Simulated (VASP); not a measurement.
# Zn (P6/mmm) in VASP: notebook, part 2 of 2

VASP 6.6.1. Earlier steps stand in the parts before.

### 3 Single point, PBEsol (12.77 Å³/atom)

This run uses another cell than the first one, of 12.77 Å³/atom.

Contents of INCAR:

```
SYSTEM = Zn
PREC = Accurate ; ENCUT = 520
EDIFF = 1E-7 ; ISMEAR = -1
SIGMA = 0.1 ; LREAL = .FALSE.
LASPH = .TRUE. ; NELM = 80
ALGO = Normal ; ISIF = 2
LWAVE = .FALSE. ; LCHARG = .TRUE.
GGA = PS ; LELF = .TRUE.
LVHAR = .TRUE. ; NBANDS = 25
```

Contents of KPOINTS:

```
Automatic mesh
0
G
  10 10 13
  0 0 0
```

Contents of POSCAR:

```
Zn
1.0
    4.1702211213      0.0000000000      0.0000000000
   -2.0851105606      3.6115174304      0.0000000000
    0.0000000000      0.0000000000      2.5435406309
Zn
3
Direct
    1.0000000000      0.0000000000      1.0000000000
    0.3333333333      0.6666666667      0.5000000000
    0.6666666667      0.3333333333      0.5000000000
```

Potentials or basis: VASP PAW PBE potentials, release 64 (Zn).

Command:

```bash
cat potpaw_PBE.64/Zn/POTCAR > POTCAR
mpirun -np 1 vasp_std > vasp.out
```

OUTCAR:

```text
SYSTEM = Zn
   PREC = Accurate
   ENCUT = 520
   EDIFF = 1E-7
   ISMEAR = -1
   LREAL = .FALSE.
   LASPH = .TRUE.
   NELM = 80
   ISIF = 2
   GGA = PS

 ion  position               nearest neighbor table
   1  0.000  0.000  0.000-   2 2.72   3 2.72   2 2.72   3 2.72   2 2.72   2 2.72   3 2.72   3 2.72
                             3 2.72   3 2.72   2 2.72   2 2.72
   2  0.333  0.667  0.500-   3 2.41   3 2.41   3 2.41   1 2.72   1 2.72   1 2.72   1 2.72   1 2.72
                             1 2.72
   3  0.667  0.333  0.500-   2 2.41   2 2.41   2 2.41   1 2.72   1 2.72   1 2.72   1 2.72   1 2.72
                             1 2.72

  LATTYP: Found a hexagonal cell.
 ALAT       =     4.1702211213
 C/A-ratio  =     0.6099294395

  Lattice vectors:

 A1 = (   4.1702211213,   0.0000000000,   0.0000000000)
 A2 = (  -2.0851105606,   3.6115174304,   0.0000000000)
 A3 = (   0.0000000000,   0.0000000000,   2.5435406309)

Analysis of symmetry for initial positions (statically):
=====================================================================
 Subroutine PRICEL returns:
 Original cell was already a primitive cell.

 Routine SETGRP: Setting up the symmetry group for a
 hexagonal supercell.
[... 168 lines left out ...]

 E-fermi :   4.5692     XC(G=0): -12.6591

 val. band max:        4.5062103255   @ k =   0.5000  -0.0000   0.2308
 cond. band min:       4.5812645989   @ k =   0.4000  -0.0000   0.2308
 fundamental gap:      0.0750542734
 Fermi energy:         4.5691648811

 k-point     1 :       0.0000    0.0000    0.0000
  band No.  band energies     occupation
      1      -7.6090      2.00000
      2      -4.8078      2.00000
      3      -4.1155      2.00000
      4      -4.0746      2.00000
      5      -4.0746      2.00000
      6      -4.0062      2.00000
[... 661 lines left out ...]
     24      16.8895      0.00000
     25      17.1437      0.00000

 [... further k-points ...]

------------------------ aborting loop because EDIFF is reached ----------------------------------------

  FORCE on cell =-STRESS in cart. coord.  units (eV):
  Direction    XX          YY          ZZ          XY          YZ          ZX
  --------------------------------------------------------------------------------------
  -------------------------------------------------------------------------------------
  Total        3.6039512      3.6039512      3.5816442      0.0000000      0.0000000      0.0000000
  in kB      150.7307996    150.7307996    149.7978394      0.0000000      0.0000000      0.0000000
  external PRESSURE =     150.4198129 kB  Pullay stress =       0.0000000 kB

 VOLUME and BASIS-vectors are now :
 -----------------------------------------------------------------------------
  energy-cutoff  :      520.00
  volume of cell :       38.31
      direct lattice vectors                 reciprocal lattice vectors
     4.170221121  0.000000000  0.000000000     0.239795438  0.138445961  0.000000000
    -2.085110561  3.611517430  0.000000000     0.000000000  0.276891921  0.000000000
     0.000000000  0.000000000  2.543540631     0.000000000  0.000000000  0.393152752

 POSITION                                       TOTAL-FORCE (eV/Angst)
 -----------------------------------------------------------------------------------
      0.00000      0.00000      0.00000        -0.000000      0.000000      0.000000
     -0.00000      2.40768      1.27177        -0.000000      0.000000     -0.000000
      2.08511      1.20384      1.27177         0.000000     -0.000000      0.000000
 -----------------------------------------------------------------------------------
    total drift:                               -0.000000      0.000000      0.000000

  FREE ENERGIE OF THE ION-ELECTRON SYSTEM (eV)
  ---------------------------------------------------
  free  energy   TOTEN  =        -4.2288913033 eV

  energy  without entropy=       -4.2045670252  energy(sigma->0) =       -4.21672916
```

OSZICAR:

```text
N       E                     dE             d eps       ncg     rms          rms(c)
DAV:   1     0.194399279833E+03    0.19440E+03   -0.18194E+04  5140   0.243E+03
DAV:   2     0.548920023328E+01   -0.18891E+03   -0.18258E+03  4957   0.363E+02
DAV:   3    -0.472968806864E+01   -0.10219E+02   -0.10129E+02  5445   0.970E+01
DAV:   4    -0.481652205309E+01   -0.86834E-01   -0.86799E-01  5482   0.946E+00
DAV:   5    -0.481663188243E+01   -0.10983E-03   -0.10983E-03  5747   0.291E-01    0.777E+00
DAV:   6    -0.427410845457E+01    0.54252E+00   -0.21936E+00  5601   0.294E+01    0.527E+00
DAV:   7    -0.424317838592E+01    0.30930E-01   -0.94314E-02  5865   0.482E+00    0.267E+00
DAV:   8    -0.422896866676E+01    0.14210E-01   -0.34472E-03  7362   0.198E+00    0.911E-02
DAV:   9    -0.422889367912E+01    0.74988E-04   -0.83321E-04  7339   0.850E-01    0.332E-02
DAV:  10    -0.422889045052E+01    0.32286E-05   -0.11599E-04  7664   0.265E-01    0.172E-02
DAV:  11    -0.422889135809E+01   -0.90756E-06   -0.43863E-05  5569   0.205E-01    0.576E-03
DAV:  12    -0.422889131130E+01    0.46783E-07   -0.41299E-06  5453   0.775E-02    0.196E-03
DAV:  13    -0.422889130326E+01    0.80399E-08   -0.85168E-07  5509   0.299E-02
   1 F= -.42288913E+01 E0= -.42167292E+01  d E =-.243243E-01
```

stdout:

```text
POSCAR found type information on POSCAR Zn
 POSCAR found :  1 types and       3 ions
 scaLAPACK will be used
 -----------------------------------------------------------------------------
|                                                                             |
|                                                                             |
|     You enforced a specific xc type in the INCAR file but a different       |
|     I HOPE YOU KNOW WHAT YOU ARE DOING!                                     |
|                                                                             |
 -----------------------------------------------------------------------------

 LDA part: xc-table for (Slater+PW92), standard interpolation
 POSCAR, INCAR and KPOINTS ok, starting setup
 FFT: planning ... GRIDC
 FFT: planning ... GRID_SOFT
 FFT: planning ... GRID
 WAVECAR not read
 entering main loop
```

Wall time 47 s (1 thread of Intel Xeon 8481C, shared host); peak memory 0.2 GiB.

What came out:

| Property | Result |
| --- | --- |
| Free energy | -4.2289 eV |
| Pressure | 15.0 GPa |
| Band gap on the k mesh | zero (bands 18 and 19 overlap by 5.17 eV) |

Levels at points of the mesh, in eV from the Fermi level:
| k point | band 15 | band 16 | band 17 | band 18 | band 19 | band 20 | band 21 | band 22 |
| --- | --- | --- | --- | --- | --- | --- | --- | --- |
| (0.00, 0.00, 0.00) | -7.50 | -7.50 | 0.47 | 0.47 | 0.51 | 0.51 | 1.48 | 1.64 |
| (0.50, 0.00, 0.00) | -7.51 | -7.45 | -7.24 | -3.69 | -0.79 | 9.56 | 9.58 | 9.59 |

Caveat: the cell stands under pressure; the PAW data sets were made with another functional, which shifts forces and pressure a little.

The gap in the log of VASP goes by the Fermi energy; the results here count the filled bands.